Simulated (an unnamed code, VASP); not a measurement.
**LiNO3: VASP beside the unnamed code**

```
CELL_PARAMETERS angstrom
2.32750 1.34378 4.94517
-2.32750 1.34378 4.94517
0.00000 -2.68757 4.94517
ATOMIC_POSITIONS crystal
Li 0.00000 0.00000 0.00000
Li 0.50000 0.50000 0.50000
N 0.25000 0.25000 0.25000
N 0.75000 0.75000 0.75000
O 0.52023 0.97977 0.25000
O 0.25000 0.52023 0.97977
O 0.97977 0.25000 0.52023
O 0.47977 0.02023 0.75000
O 0.75000 0.47977 0.02023
O 0.02023 0.75000 0.47977
```

Alike in both runs: task relaxation of cell and atoms; functional LDA; k mesh 6 × 6 × 6; occupations gaussian, width 0.1 eV; no spin polarisation.

|  | VASP | unnamed code |
| --- | --- | --- |
| version | VASP 6.6.1 | unnamed code |
| potentials or method | VASP PAW LDA potentials, release 64 (Li_sv, N, O) | scalar-relativistic, plane waves, PAW |
| plane-wave cutoff (eV) | 600 | 420 |
| valence electrons in the cell | 52 | 52 |

The unnamed code gave:

- gap on the k mesh at the Fermi level, each at its own relaxed structure (eV): 3.13
- relaxed volume (Å³/atom): 8.71
- relaxed length of the cell vector where the two differ most in proportion (Å): 5.460

Problem. Which values does VASP return?

Solution. gap on the k mesh at the Fermi level, each at its own relaxed structure (eV): 3.03; relaxed volume (Å³/atom): 8.65; relaxed length of the cell vector where the two differ most in proportion (Å): 5.463.

LDA's correlation is that of Perdew and Zunger in VASP and of Perdew and Wang (1992) in the unnamed code.

Noted on VASP's run: the cutoff is under 1.25 times that of the potentials, so the pressure is a little rough; the standard files for N, O and F lose accuracy on very short bonds.

How long it took:

- unnamed code: 21 s of wall time on 2 threads of an Intel Xeon Platinum 8488C (Sapphire Rapids), started by `dft run input.yaml --threads 2 --pin off --max-ram 5120MiB --backend cpu --events-out ev --progress --plain --runs-dir out`.

Each run was timed once on a shared host, so it is rough. The unnamed code's time covers its whole relaxation, of 6 steps. The unnamed code was a development build.
